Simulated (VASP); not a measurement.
# YbCr2 (P6/mmm) in VASP: further runs, part 2 of 2

VASP 6.6.1.

## (3) Single point, PBE, collinear spin, ferromagnetic start

This run uses another cell than the first one, of 17.51 Å³/atom, 0.940 times its volume.

Input file INCAR:

```
PREC = Accurate
ENCUT = 520
EDIFF = 1E-7
ISMEAR = 0
SIGMA = 0.1
LREAL = False
LASPH = True
NELM = 150
ALGO = Normal
ISIF = 2
LWAVE = False
LCHARG = False
ISPIN = 2
MAGMOM = 0 3 3
LORBIT = 11
LMAXMIX = 6
GGA = PE
NBANDS = 35
```

Input file KPOINTS:

```
regular mesh
0
Gamma
  6 6 4
```

Input file POSCAR:

```
YbCr2
1.0
    3.6508510400      0.0000000000      0.0000000000
   -1.8254255200      3.1617297500      0.0000000000
    0.0000000000      0.0000000000      4.5504627100
Yb Cr
1 2
Direct
    0.0000000000      0.0000000000      0.0000000000
    0.6666666700      0.3333333300      0.5000000000
    0.3333333300      0.6666666700      0.5000000000
```

Potentials or basis: VASP PAW PBE potentials, release 64 (Yb, Cr_pv).

On the command line:

```
$ cat potpaw_PBE.64/Yb/POTCAR potpaw_PBE.64/Cr_pv/POTCAR > POTCAR
$ mpirun -np 1 vasp_std > vasp.out
```

OUTCAR:

```text
PREC = Accurate
   ENCUT = 520
   EDIFF = 1E-7
   ISMEAR = 0
   LREAL = False
   LASPH = True
   NELM = 150
   ISIF = 2
   ISPIN = 2
   LORBIT = 11
   GGA = PE

 ion  position               nearest neighbor table
   1  0.000  0.000  0.000-   2 3.10   3 3.10   2 3.10   3 3.10   2 3.10   2 3.10   3 3.10   3 3.10
                             2 3.10   2 3.10   3 3.10   3 3.10
   2  0.667  0.333  0.500-   3 2.11   3 2.11   3 2.11   1 3.10   1 3.10   1 3.10   1 3.10   1 3.10
                             1 3.10
   3  0.333  0.667  0.500-   2 2.11   2 2.11   2 2.11   1 3.10   1 3.10   1 3.10   1 3.10   1 3.10
                             1 3.10

  LATTYP: Found a hexagonal cell.
 ALAT       =     3.6508510400
 C/A-ratio  =     1.2464114970

  Lattice vectors:

 A1 = (   3.6508510400,   0.0000000000,   0.0000000000)
 A2 = (  -1.8254255200,   3.1617297500,   0.0000000000)
 A3 = (   0.0000000000,   0.0000000000,   4.5504627100)

Analysis of symmetry for initial positions (statically):
=====================================================================
 Subroutine PRICEL returns:
 Original cell was already a primitive cell.

 Routine SETGRP: Setting up the symmetry group for a
 hexagonal supercell.

 Subroutine GETGRP returns: Found 24 space group operations
 (whereof 24 operations were pure point group operations)
 out of a pool of 24 trial point group operations.

The static configuration has the point symmetry D_6h.

Analysis of symmetry for dynamics (positions and initial velocities):
=====================================================================
 Subroutine PRICEL returns:
 Original cell was already a primitive cell.

 Routine SETGRP: Setting up the symmetry group for a
 hexagonal supercell.

 Subroutine GETGRP returns: Found 24 space group operations
 (whereof 24 operations were pure point group operations)
[... 159 lines left out ...]
  free energy    TOTEN  =       -20.48914021 eV

  energy without entropy =      -20.46453777  energy(sigma->0) =      -20.47683899

 E-fermi :   5.3684     XC(G=0): -11.8282

 val. band max:        5.3681694268   @ k =   0.0000   0.0000   0.0000
 cond. band min:       5.3686552373   @ k =   0.0000   0.0000   0.0000
 fundamental gap:      0.0004858105
 Fermi energy:         5.3684222712

 spin component 1

 k-point     1 :       0.0000    0.0000    0.0000
  band No.  band energies     occupation
      1     -45.6603      1.00000
      2     -37.7525      1.00000
      3     -37.7525      1.00000
      4     -36.9440      1.00000
      5     -36.4882      1.00000
      6     -36.2771      1.00000
[... 787 lines left out ...]
     34      12.3528      0.00000
     35      13.7586      0.00000
 Fermi energy:         5.3684222712

 spin component 2

 k-point     1 :       0.0000    0.0000    0.0000
  band No.  band energies     occupation
      1     -45.6086      1.00000
      2     -37.7513      1.00000
      3     -37.7513      1.00000
      4     -36.9416      1.00000
      5     -36.4858      1.00000
      6     -36.2758      1.00000
[... 787 lines left out ...]
     34      12.3635      0.00000
     35      13.7609      0.00000

------------------------ aborting loop because EDIFF is reached ----------------------------------------

  FORCE on cell =-STRESS in cart. coord.  units (eV):
  Direction    XX          YY          ZZ          XY          YZ          ZX
  --------------------------------------------------------------------------------------
  -------------------------------------------------------------------------------------
  Total        0.7417505      0.7417505      1.1982006      0.0000000      0.0000000      0.0000000
  in kB       22.6252831     22.6252832     36.5481738      0.0000000      0.0000000      0.0000000
  external PRESSURE =      27.2662467 kB  Pullay stress =       0.0000000 kB

 VOLUME and BASIS-vectors are now :
 -----------------------------------------------------------------------------
  energy-cutoff  :      520.00
  volume of cell :       52.53
      direct lattice vectors                 reciprocal lattice vectors
     3.650851040  0.000000000  0.000000000     0.273908738  0.158141283  0.000000000
    -1.825425520  3.161729750  0.000000000     0.000000000  0.316282567  0.000000000
     0.000000000  0.000000000  4.550462710     0.000000000  0.000000000  0.219757872

 POSITION                                       TOTAL-FORCE (eV/Angst)
 -----------------------------------------------------------------------------------
      0.00000      0.00000      0.00000         0.000000      0.000000      0.000000
      1.82543      1.05391      2.27523        -0.000000      0.000000      0.000000
     -0.00000      2.10782      2.27523         0.000000      0.000000     -0.000000
 -----------------------------------------------------------------------------------
    total drift:                               -0.000000      0.000000      0.000000

  FREE ENERGIE OF THE ION-ELECTRON SYSTEM (eV)
  ---------------------------------------------------
  free  energy   TOTEN  =       -20.4891402081 eV

  energy  without entropy=      -20.4645377670  energy(sigma->0) =      -20.47683899

 total charge

# of ion       s       p       d       f       tot
--------------------------------------------------
    1        2.194   6.076   0.477  13.422  22.169
    2        0.472   6.225   4.558   0.000  11.255
    3        0.472   6.225   4.558   0.000  11.255
--------------------------------------------------
tot          3.138  18.527   9.593  13.422  44.679

 magnetization (x)

# of ion       s       p       d       f       tot
--------------------------------------------------
    1        0.000  -0.001   0.002   0.112   0.113
    2        0.001  -0.000   0.002   0.000   0.002
    3        0.001  -0.000   0.002   0.000   0.002
--------------------------------------------------
tot          0.001  -0.002   0.006   0.112   0.117
```

stdout:

```text
POSCAR found type information on POSCAR YbCr
 POSCAR found :  2 types and       3 ions
 scaLAPACK will be used
 LDA part: xc-table for (Slater+PW92), standard interpolation
 POSCAR, INCAR and KPOINTS ok, starting setup
 FFT: planning ... GRIDC
 FFT: planning ... GRID_SOFT
 FFT: planning ... GRID
 WAVECAR not read
 entering main loop
```

Wall time 3.1 min (1 thread of Intel Xeon 6975P-C (Granite Rapids), shared host); peak memory 0.25 GiB.

What came out:

```
Free energy                                           : -20.4891 eV
Pressure                                              : 2.7 GPa
Net moment                                            : 0.13 μB per cell
Site moments                                          : Yb +0.11; Cr +0.00 μB
Valence electrons inside the program's atomic spheres : Yb 22.17; Cr 11.26
```

Levels at points of the mesh, in eV from the Fermi level:
Spin up:
```
           k point  band 21  band 22  band 23  band 24  band 25  band 26  band 27  band 28
(0.00, 0.00, 0.00)    -0.14    -0.02    -0.02     0.00     0.00     1.46     1.46     1.98
(0.50, 0.00, 0.00)    -0.35    -0.35    -0.34    -0.29    -0.28     0.07     2.70     2.91
(0.00, 0.00, 0.50)    -0.37    -0.37    -0.26    -0.17     0.10     0.10     1.99     1.99
(0.50, 0.00, 0.50)    -0.34    -0.34    -0.22    -0.05     0.56     1.29     1.34     2.61
```
Spin down:
```tsv
k point	band 22	band 23	band 24	band 25	band 26	band 27
(0.00, 0.00, 0.00)	0.00	0.00	0.02	0.02	1.47	1.47
(0.50, 0.00, 0.00)	-0.24	-0.23	-0.22	-0.17	0.07	2.71
(0.00, 0.00, 0.50)	-0.30	-0.19	-0.06	0.11	0.11	1.99
(0.50, 0.00, 0.50)	-0.22	-0.15	-0.03	0.58	1.31	1.35
```

Caveat: spin-orbit coupling is left out, which moves the levels of the heavy elements; without U or exact exchange the f levels are misplaced, which can close gaps and shift moments and volumes. The state reached can hang on the start; a lower one may exist.
